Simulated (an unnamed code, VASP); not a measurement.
Two plane-wave programs on BaAuS

```
CELL_PARAMETERS angstrom
3.01607 4.67808 0.00000
3.01607 -4.67808 0.00000
0.00000 0.00000 -5.88843
ATOMIC_POSITIONS crystal
Ba 0.34154 0.65846 0.75000
Ba 0.65846 0.34154 0.25000
Au 0.00000 0.00000 0.00000
Au 0.00000 0.00000 0.50000
S 0.74263 0.25737 0.75000
S 0.25737 0.74263 0.25000
```

Alike in both runs: functional PBE; k mesh 4 × 4 × 3; no spin polarisation.

The unnamed code relaxed the structure, and its values are those at the end. VASP's run is a single point on that final structure, the one shown.

|  | VASP | unnamed code |
| --- | --- | --- |
| version | VASP 6.6.1 | unnamed code |
| potentials or method | VASP PAW PBE potentials, release 64 (Ba_sv, Au_sv_GW, S) | PAW plane waves |
| plane-wave cutoff (eV) | 540 | 500 |
| occupations | fermi-dirac, width 0.1 eV | fermi-dirac |
| valence electrons in the cell | 70 | 70 |

|  | VASP | unnamed code | unnamed code less VASP |
| --- | --- | --- | --- |
| gap on the k mesh at the Fermi level (eV) | none | none | - |
| pressure (GPa) | 0.5 | 0.0 | -0.46 |
| rms of the force components (eV/Å) | 0.020 | 0.001 | -0.0193 |

A gap of «none» marks a metal or a gap that the smearing closes.

Spin-orbit coupling is off throughout.

How long it took:

|  | unnamed code | VASP |
| --- | --- | --- |
| wall time | 144 s | not given |
| run on | 1 thread | 1 core |
| processor | Arm Neoverse V1 | AMD EPYC 7R13 (Zen 3) |
| launch command | `dft run input.yaml --threads 1 --pin off --max-ram 2560MiB --backend cpu --events-out ev --progress --plain --runs-dir out` | `mpirun -np 1 vasp_std > vasp.out` |

Each time is that of a single run on a host shared with other jobs, which can slow it. The unnamed code's time covers its whole relaxation, of 14 steps. The unnamed code was a development build.
